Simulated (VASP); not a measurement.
## BaTiO3: single point with HSE06

Crystal: BaTiO3.

```
Ba Ti O
1.0
     3.81316    0.00000    0.00000
     0.00000    3.81316    0.00000
     0.00000    0.00000    3.94847
Ba Ti O
1 1 3
Cartesian
  1.9066 1.9066 2.2731
  0.0000 0.0000 0.3364
  0.0000 1.9066 0.2645
  1.9066 0.0000 0.2645
  0.0000 0.0000 2.2314
```

This cell differs from its parent crystal: strain -4.0%.

```
Program                            : VASP 6.6.1
Task                               : single point
Functional                         : HSE06
Potentials or basis                : VASP PAW PBE potentials, release 64 (Ba_sv, Ti_sv, O)
Cutoff                             : 520 eV
k mesh                             : 4 × 4 × 4
Occupations                        : gaussian, width 0.01 eV
Spin                               : no spin polarisation
Dipole correction                  : no
Grid for exact exchange (PRECFOCK) : Fast
Further INCAR settings             : ALGO = Normal; EDIFF = 1e-06; NBANDS = 28
Share of exact exchange            : 0.25
Screening parameter                : 0.2079 1/Å
```

```yaml
Pressure: 24.1 GPa
Largest_force: 0.099 eV/Å
Band_gap_on_the_k_mesh: 3.42 eV (least direct gap 3.54 eV)
```

Forces in eV/Å, atoms in the order of the input:
```
Ba   0.000  0.000 -0.002
Ti   0.000  0.000  0.097
O    0.000  0.000  0.002
O    0.000  0.000  0.002
O    0.000  0.000 -0.099
```

Stress tensor (GPa, compression positive):
```
27.24  0.00  0.00
 0.00 27.24  0.00
 0.00  0.00 17.75
```

Levels at points of the mesh, in eV from the valence-band top:
| k point | band 16 | band 17 | band 18 | band 19 | band 20 | band 21 | band 22 | band 23 | band 24 | band 25 |
| --- | --- | --- | --- | --- | --- | --- | --- | --- | --- | --- |
| (0.00, 0.00, 0.00) | -1.44 | -1.44 | -0.16 | -0.12 | -0.12 | 3.42 | 3.47 | 3.47 | 6.04 | 6.19 |
| (0.50, 0.00, 0.00) | -2.38 | -2.27 | -2.12 | -0.99 | -0.87 | 3.72 | 5.81 | 5.83 | 6.12 | 8.74 |
| (0.50, 0.50, 0.00) | -3.53 | -1.95 | -0.69 | -0.69 | -0.09 | 5.86 | 5.86 | 6.43 | 6.95 | 10.30 |
| (0.00, 0.00, 0.50) | -2.38 | -1.88 | -1.88 | -0.78 | -0.78 | 3.62 | 5.49 | 5.49 | 6.32 | 8.60 |
| (0.50, 0.00, 0.50) | -3.25 | -1.92 | -1.00 | -1.00 | -0.27 | 5.52 | 5.83 | 6.21 | 7.41 | 10.08 |
| (0.50, 0.50, 0.50) | -2.36 | -2.36 | -0.12 | -0.12 | 0.00 | 6.59 | 6.59 | 6.77 | 8.72 | 8.72 |

It took 7.7 min on 4 MPI ranks on AMD EPYC 7R13 Processor (Zen 3), with other jobs on the host, peak memory 0.28 GiB a rank.

Caveat: the cell differs from its parent crystal (strain -4.0%); the stress differs along the axes, from 18 to 27 GPa; the PAW data sets were made with another functional, which shifts forces and pressure a little; spin-orbit coupling is left out, which moves the levels of the heavy elements. A k mesh can miss the band edges.
